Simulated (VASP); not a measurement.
## HoMoN2: relaxation of cell and atoms with PBE

Crystal: HoMoN2.

```
Ho Mo N
1.0
     3.81389    0.00000    0.00000
    -1.90695    3.30293    0.00000
     0.00000    0.00000    4.66971
Ho Mo N
1 1 2
Direct
  0.00000 0.00000 0.00000
  0.00000 0.00000 0.50000
  0.33333 0.66667 0.29965
  0.66667 0.33333 0.70035
```

The cell was generated, and may not be a known phase.

- Program: VASP 6.6.1
- Task: relaxation of cell and atoms
- Functional: PBE
- Potentials or basis: VASP PAW PBE potentials, release 64 (Ho_3, Mo_sv, N), 4f in core
- Cutoff: 600 eV
- k mesh: 4 × 4 × 3
- Occupations: gaussian, width 0.15 eV
- Spin: collinear spin
- Starting moments: [0.0, 1.0, 0.0, 0.0] μB
- Dipole correction: no
- Further INCAR settings: ALGO = Normal; EDIFF = 1e-07; IBRION = 2; EDIFFG = -0.08; NSW = 36; ISIF = 3

```
Relaxed volume                                        : 12.04 Å³/atom
Relaxed cell                                          : a = 3.089 Å, b = 3.089 Å, c = 5.826 Å, α = 90.00°, β = 90.00°, γ = 120.00°
Space group after relaxing (to 0.1 Å)                 : P-3m1 (No. 164)
Energy gained by relaxing                             : 1355.1 meV/atom
Ionic steps                                           : 9
Pressure after relaxing                               : 0.4 GPa
Largest force after relaxing                          : 0.006 eV/Å
Net moment                                            : 0.00 μB per cell
Valence electrons inside the program's atomic spheres : Ho 9.04; Mo 12.31; N 3.65
```

Forces on the atoms (eV/Å):
```
Ho   0.000  0.000  0.000
Mo   0.000  0.000  0.000
N    0.000  0.000 -0.006
N    0.000  0.000  0.006
```

Stress tensor (GPa, compression positive):
```
0.59 0.00 0.00
0.00 0.59 0.00
0.00 0.00 0.07
```

The path:
| step | energy change (eV) | largest force (eV/Å) | pressure (GPa) | volume (Å³) |
| --- | --- | --- | --- | --- |
| 1 | 0.0000 | 0.5469 | -3.96 | 58.82 |
| 2 | -5.1885 | 0.2926 | -13.92 | 51.74 |
| 3 | -5.1408 | 0.4814 | -15.71 | 52.88 |
| 4 | -5.1709 | 0.4150 | -15.31 | 52.57 |
| 5 | -4.9831 | 1.0597 | 30.13 | 43.55 |
| 6 | -5.3865 | 0.6773 | -0.14 | 48.50 |
| 7 | -5.3867 | 0.6843 | 0.34 | 48.40 |
| 8 | -5.4155 | 0.2603 | 0.28 | 48.25 |
| 9 | -5.4205 | 0.0056 | 0.41 | 48.16 |

Final structure:
```
Ho Mo N
1.0
     3.08946    0.00000    0.00000
    -1.54473    2.67555    0.00000
     0.00000    0.00000    5.82650
Ho Mo N
1 1 2
Cartesian
  0.0000 0.0000 0.0000
  0.0000 0.0000 2.9132
  0.0000 1.7837 1.6585
  1.5447 0.8919 4.1680
```

Levels at points of the mesh, in eV from the Fermi level:
Spin up:
```tsv
k point	band 14	band 15	band 16	band 17	band 18	band 19	band 20	band 21
(0.00, 0.00, 0.00)	-2.30	-1.69	-1.69	-0.84	-0.84	1.60	1.60	2.73
(0.50, 0.00, 0.00)	-2.94	-2.63	-2.40	-0.29	1.18	1.83	3.33	4.31
```
Spin down:
| k point | band 14 | band 15 | band 16 | band 17 | band 18 | band 19 | band 20 | band 21 |
| --- | --- | --- | --- | --- | --- | --- | --- | --- |
| (0.00, 0.00, 0.00) | -2.30 | -1.69 | -1.69 | -0.84 | -0.84 | 1.60 | 1.60 | 2.73 |
| (0.50, 0.00, 0.00) | -2.94 | -2.63 | -2.40 | -0.29 | 1.18 | 1.83 | 3.33 | 4.31 |

It took 4.2 min on 1 thread of AMD EPYC 7R13 Processor (Zen 3), with other jobs on the host, peak memory 0.21 GiB.

Caveat: the k points lie up to 0.59 Å⁻¹ apart in the final cell; the magnetic or orbital state may not be the lowest; the volume moved by over 15 % at a fixed basis, so the end points are rough; the moments typed at the start vanished in this run; spin-orbit coupling is left out, which moves the levels of the heavy elements; the 4f electrons are frozen in the core, so they carry no moment and show no levels. With open d or f shells a metallic result of PBE can be an artefact of self-interaction; +U or a hybrid may open a gap.
